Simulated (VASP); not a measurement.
# AgBiCO (Cmmm) in VASP: notebook

AgBiCO is run at these levels: PBE; tasks: single point.

All numbers are computed with VASP 6.6.1; they aren't measurements. Logs are shortened: lines on timing, memory, paths and dates and some standing lists are left out, and cuts for length are marked.

## Step 1: The cell of the first run

It takes space group Cmmm (No. 65, orthorhombic). Conventional cell: a = 6.121 Å, b = 6.476 Å, c = 4.190 Å, α = 90.00°, β = 90.00°, γ = 90.00°. Ag (site symmetry mmm) has 2 Bi at 2.10 Å within 2.8 Å. C (site symmetry mmm) has 2 O at 2.10 Å within 2.8 Å. Bi (site symmetry mmm) has 2 Ag at 2.10 Å within 2.8 Å. Within 2.8 Å of O (site symmetry mmm) lie 2 C at 2.10 Å.

## Step 2: Single point, PBE (N replaced by Bi, lengths x 1.129, strained)

INCAR reads:

```
SYSTEM = AgBiCO
PREC     = Accurate       ! precision mode
ENCUT    = 520            ! plane-wave cutoff, eV
EDIFF    = 1E-6           ! SCF threshold, eV
ISMEAR   = 0              ! smearing method
SIGMA    = 0.1            ! smearing width, eV
LREAL    = .FALSE.        ! projectors in reciprocal space
LASPH    = .TRUE.         ! aspherical terms in the spheres
NELM     = 100            ! most SCF steps
ALGO     = Normal         ! electronic algorithm
ISIF     = 2              ! what is computed and relaxed
LWAVE    = .FALSE.        ! write WAVECAR
LCHARG   = .FALSE.        ! write CHGCAR
GGA      = PE             ! functional
NBANDS   = 26             ! bands
```

KPOINTS reads:

```
regular mesh
0
G
  10 10 10
  0 0 0
```

POSCAR reads:

```
AgBiCO
1.0
    3.0603166360     -3.2378492969      0.0000000000
    3.0603166360      3.2378492969      0.0000000000
    0.0000000000      0.0000000000      4.1903547589
Ag C Bi O
1 1 1 1
Direct
    0.0000000000      0.0000000000      0.0000000000
    0.5000000000      0.5000000000      0.0000000000
    0.0000000000      0.0000000000      0.5000000000
    0.5000000000      0.5000000000      0.5000000000
```

Potentials or basis: VASP PAW PBE potentials, release 64 (Ag, C, Bi_d, O).

On the command line:

```
> cat potpaw_PBE.64/Ag/POTCAR potpaw_PBE.64/C/POTCAR potpaw_PBE.64/Bi_d/POTCAR potpaw_PBE.64/O/POTCAR > POTCAR
> mpirun -np 1 vasp_std > vasp.out
```

OUTCAR:

```text
SYSTEM = AgBiCO
   PREC = Accurate
   ENCUT = 520
   EDIFF = 1E-6
   ISMEAR = 0
   LREAL = .FALSE.
   LASPH = .TRUE.
   NELM = 100
   ISIF = 2
   GGA = PE

 ion  position               nearest neighbor table
   1  0.000  0.000  0.000-   3 2.10   3 2.10
   2  0.500  0.500  0.000-
   3  0.000  0.000  0.500-   1 2.10   1 2.10
   4  0.500  0.500  0.500-

  LATTYP: Found a base centered orthorhombic cell.
 ALAT       =     6.1206332720
 B/A-ratio  =     1.0580112067
 C/A-ratio  =     0.6846276476

  Lattice vectors:

 A1 = (   3.0603166360,  -3.2378492969,   0.0000000000)
 A2 = (   3.0603166360,   3.2378492969,   0.0000000000)
 A3 = (   0.0000000000,   0.0000000000,   4.1903547589)

Analysis of symmetry for initial positions (statically):
=====================================================================
 Subroutine PRICEL returns:
 Original cell was already a primitive cell.

 Routine SETGRP: Setting up the symmetry group for a
 base centered orthorhombic supercell.

 Subroutine GETGRP returns: Found  8 space group operations
 (whereof  8 operations were pure point group operations)
 out of a pool of  8 trial point group operations.

The static configuration has the point symmetry D_2h.

Analysis of symmetry for dynamics (positions and initial velocities):
=====================================================================
 Subroutine PRICEL returns:
 Original cell was already a primitive cell.

 Routine SETGRP: Setting up the symmetry group for a
 base centered orthorhombic supercell.

 Subroutine GETGRP returns: Found  8 space group operations
 (whereof  8 operations were pure point group operations)
 out of a pool of  8 trial point group operations.

The dynamic configuration has the point symmetry D_2h.

 Subroutine INISYM returns: Found  8 space group operations
 (whereof  8 operations are pure point group operations),
 and found     1 'primitive' translations

----------------------------------------------------------------------------------------

                                     Primitive cell

  volume of cell :      83.0431

  direct lattice vectors                    reciprocal lattice vectors
[... 85 lines left out ...]
   ISPIN  =      1    spin polarized calculation?
   LNONCOLLINEAR =      F non collinear calculations
   LSORBIT =      F    spin-orbit coupling
   LASPH  =      T    aspherical Exc in radial PAW
   ENCUT  =  520.0 eV  38.22 Ry    6.18 a.u.   8.28  8.28  7.79*2*pi/ulx,y,z
   NELM   =    100;   NELMIN=  2; NELMDL= -5     # of ELM steps
   EDIFF  = 0.1E-05   stopping-criterion for ELM
   LREAL  =      F    real-space projection
   EDIFFG = 0.1E-04   stopping-criterion for IOM
   NSW    =      0    number of steps for IOM
   IBRION =     -1    ionic relax: 0-MD 1-quasi-New 2-CG
   NFREE  =      0    steps in history (QN), initial steepest desc. (CG)
   ISIF   =      2    stress and relaxation
   ISYM   =      2    0-nonsym 1-usesym 2-fastsym
   POTIM  = 0.5000    time-step for ionic-motion
   TEBEG  =    0.0;   TEEND  =   0.0 temperature during run
   PSTRESS=    0.0 pullay stress
   NELECT =      36.0000    total number of electrons
   NUPDOWN=      -1.0000    fix difference up-down
   EMIN   =  10.00;   EMAX   =-10.00  energy-range for DOS
   EFERMI =   0.00;   METHOD = LEGACY
   ISMEAR =     0;   SIGMA  =   0.10  broadening in eV -4-tet -1-fermi 0-gaus
   EFERMI_NEDOS =   21; number of points for ismear=-14 and -15
   IALGO  =     38    algorithm
   IMIX   =      4    mixing-type and parameters
     AMIX     =   0.40;   BMIX     =  1.00
     AMIX_MAG =   1.60;   BMIX_MAG =  1.00
  volume/ion in A,a.u.               =      20.76       140.10
  Fermi-wavevector in a.u.,A,eV,Ry     =   1.239009  2.341387 20.886887  1.535143
  Thomas-Fermi vector in A             =   2.373510
   LORBIT       =      0    0 simple, 1 ext, 2 COOP (PROOUT), +10 PAW based schemes
   GGA     = PE    functional components
   LHFCALC =     F    Hartree Fock is set to
   AEXX    =    0.0000 exact exchange contribution
   IVDW    =     0    specifies the selected vdW correction
   LEPSILON=     F    determine dielectric tensor
   LRPA    =     F    only Hartree local field effects (RPA)
 non-spin polarized calculation
 Gauss-broadening in eV      SIGMA  =   0.10
  energy-cutoff  :      520.00
  volume of cell :       83.04
 maximum number of plane-waves:      2260
 NGX is ok and might be reduce to    36
   NGX = 17   NGY = 17   NGZ = 15

 number of electron      36.0000004 magnetization

 Free energy of the ion-electron system (eV)
  ---------------------------------------------------
  ext. energy  EPLUGINS =         0.00000000
  ---------------------------------------------------
  free energy    TOTEN  =        -7.25800345 eV

  energy without entropy =       -7.23772363  energy(sigma->0) =       -7.24786354

 E-fermi :   4.1675     XC(G=0):  -9.6127

 val. band max:        4.1670587232   @ k =  -0.4000   0.1000   0.4000
 cond. band min:       4.1710033764   @ k =   0.3000   0.3000   0.2000
 fundamental gap:      0.0039446532
 Fermi energy:         4.1674869128

 k-point     1 :       0.0000    0.0000    0.0000
  band No.  band energies     occupation
      1     -20.4597      2.00000
      2     -19.6540      2.00000
      3     -19.6381      2.00000
      4     -19.3698      2.00000
      5     -19.3417      2.00000
      6     -12.6895      2.00000
[... 685 lines left out ...]
     25      13.2141      0.00000
     26      13.7405      0.00000

 [... further k-points ...]

------------------------ aborting loop because EDIFF is reached ----------------------------------------

  FORCE on cell =-STRESS in cart. coord.  units (eV):
  Direction    XX          YY          ZZ          XY          YZ          ZX
  --------------------------------------------------------------------------------------
  -------------------------------------------------------------------------------------
  Total       -6.5936067     -4.9295842     59.3274410      0.0000000      0.0000000      0.0000000
  in kB     -127.2125153    -95.1080091   1144.6228627      0.0000000      0.0000000      0.0000000
  external PRESSURE =     307.4341128 kB  Pullay stress =       0.0000000 kB

 VOLUME and BASIS-vectors are now :
 -----------------------------------------------------------------------------
  energy-cutoff  :      520.00
  volume of cell :       83.04
      direct lattice vectors                 reciprocal lattice vectors
     3.060316636 -3.237849297  0.000000000     0.163381787 -0.154423494  0.000000000
     3.060316636  3.237849297  0.000000000     0.163381787  0.154423494  0.000000000
     0.000000000  0.000000000  4.190354759     0.000000000  0.000000000  0.238643279

 POSITION                                       TOTAL-FORCE (eV/Angst)
 -----------------------------------------------------------------------------------
      0.00000      0.00000      0.00000         0.000000      0.000000      0.000000
      3.06032      0.00000      0.00000        -0.000000      0.000000      0.000000
      0.00000      0.00000      2.09518         0.000000      0.000000      0.000000
      3.06032      0.00000      2.09518         0.000000     -0.000000      0.000000
 -----------------------------------------------------------------------------------
    total drift:                                0.000000      0.000000      0.000000

  FREE ENERGIE OF THE ION-ELECTRON SYSTEM (eV)
  ---------------------------------------------------
  free  energy   TOTEN  =        -7.2580034469 eV

  energy  without entropy=       -7.2377236320  energy(sigma->0) =       -7.24786354
```

Run time: 2.9 min. Hardware: 1 thread of Intel Xeon Platinum 8488C (Sapphire Rapids), shared host; peak memory 0.53 GiB.

What came out:

```yaml
Free_energy: -7.2580 eV
Pressure: 30.7 GPa
Band_gap_on_the_k_mesh: zero (bands 18 and 19 overlap by 1.23 eV)
```

Stress tensor (GPa, compression positive):
```
-12.72   0.00   0.00
  0.00  -9.51   0.00
  0.00   0.00 114.46
```

Caveat: the cell differs from its parent crystal (N replaced by Bi, lengths x 1.129, strained); the cell stands under pressure; spin-orbit coupling is left out, which moves the levels of the heavy elements.

## Step 3: Single point, PBE (N replaced by Bi, lengths x 1.129, strained)

INCAR reads:

```
SYSTEM = AgBiCO
ALGO = Normal ; EDIFF = 1E-6
ENCUT = 520 ; GGA = PE
ISIF = 2 ; ISMEAR = 0
LASPH = .True. ; LCHARG = .False.
LREAL = .False. ; LWAVE = .False.
NBANDS = 26 ; NELM = 100
PREC = Accurate ; SIGMA = 0.1
```

KPOINTS reads:

```
k-points
0
Gamma
  4 4 4
  0 0 0
```

POSCAR is that of step 2.

Potentials or basis: VASP PAW PBE potentials, release 64 (Ag, C, Bi_d, O).

On the command line:

```
> cat potpaw_PBE.64/Ag/POTCAR potpaw_PBE.64/C/POTCAR potpaw_PBE.64/Bi_d/POTCAR potpaw_PBE.64/O/POTCAR > POTCAR
> mpirun -np 1 vasp_std > vasp.out
```

It took 28 s on 1 thread of Intel Xeon Platinum 8488C (Sapphire Rapids), shared host; peak memory 0.22 GiB.

Results (log left out):

```
Free energy            : -7.0898 eV
Pressure               : 31.1 GPa
Band gap on the k mesh : zero (bands 18 and 19 overlap by 0.67 eV)
```

Stress tensor (GPa, compression positive):
```
-13.40   0.00   0.00
  0.00  -9.67   0.00
  0.00   0.00 116.39
```

Levels at points of the mesh, in eV from the Fermi level:
```
           k point  band 16  band 17  band 18  band 19  band 20  band 21
(0.00, 0.00, 0.00)    -2.90    -0.30     0.26     0.35     0.94     1.30
(0.50, 0.00, 0.00)    -1.84    -1.75    -0.43    -0.39     0.40     0.88
(0.50, 0.50, 0.00)    -4.17    -0.12    -0.02     0.00     0.90     1.19
(0.00, 0.00, 0.50)    -1.97    -0.60    -0.34    -0.12     1.25     2.57
(0.50, 0.00, 0.50)    -1.76    -0.17     0.06     0.20     1.19     1.69
(0.50, 0.50, 0.50)    -2.46    -1.36    -1.28    -0.13     1.28     1.83
```

Caveat: the k points lie up to 0.37 Å⁻¹ apart, too coarse for converged energies and pressures of a metal; the cell differs from its parent crystal (N replaced by Bi, lengths x 1.129, strained); spin-orbit coupling is left out, which moves the levels of the heavy elements.
